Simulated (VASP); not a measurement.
Here is a VASP 6.6.1 calculation.

The input POSCAR:

```
V
1.0
    2.1087673706      1.2174974091      0.8608977235
   -2.1087673706      1.2174974091      0.8608977235
    0.0000000000     -2.4349948181      0.8608977235
V
1
Direct
    0.5000000000      0.5000000000      0.5000000000
```

File INCAR.step1:

```
SYSTEM = V
PREC = Accurate ; ENCUT = 520
ISMEAR = 0 ; SIGMA = 0.1
LREAL = .FALSE. ; LASPH = .TRUE.
NELM = 100 ; NBANDS = 12
GGA = PE ; ALGO = Normal
EDIFF = 1E-4 ; LWAVE = .TRUE.
LCHARG = .FALSE.
```

File INCAR.step2:

```
SYSTEM = V
PREC = Accurate ; ENCUT = 520
EDIFF = 1E-6 ; ISMEAR = 0
SIGMA = 0.1 ; LREAL = .FALSE.
LASPH = .TRUE. ; NELM = 100
ALGO = Normal ; ISIF = 2
LWAVE = .FALSE. ; LCHARG = .TRUE.
METAGGA = R2SCAN ; LMIXTAU = .TRUE.
LELF = .TRUE. ; LVHAR = .TRUE.
NBANDS = 12 ; ISTART = 1
```

KPOINTS

```
regular mesh
0
G
  27 27 27
  0 0 0
```

Potentials or basis: VASP PAW PBE potentials, release 64 (V_sv).

Command:

```console
$ cat potpaw_PBE.64/V_sv/POTCAR > POTCAR
$ cp INCAR.step1 INCAR
$ mpirun -np 1 vasp_std > vasp.out
$ cp INCAR.step2 INCAR
$ mpirun -np 1 vasp_std > vasp.out
```

(1) What does it give for the band gap on the k mesh?

(2) Estimate the pressure.

Answers

(1) zero (an odd number of electrons rules out a gap without spin polarisation).

(2) 0.7 GPa.

Caveat: the PAW data sets were made with another functional, which shifts forces and pressure a little.

Timing: the r2SCAN single point behind this took 5.1 min of wall time on one MPI rank of Intel Xeon Platinum 8375C (Ice Lake). The host was shared with other jobs, which can slow a run.
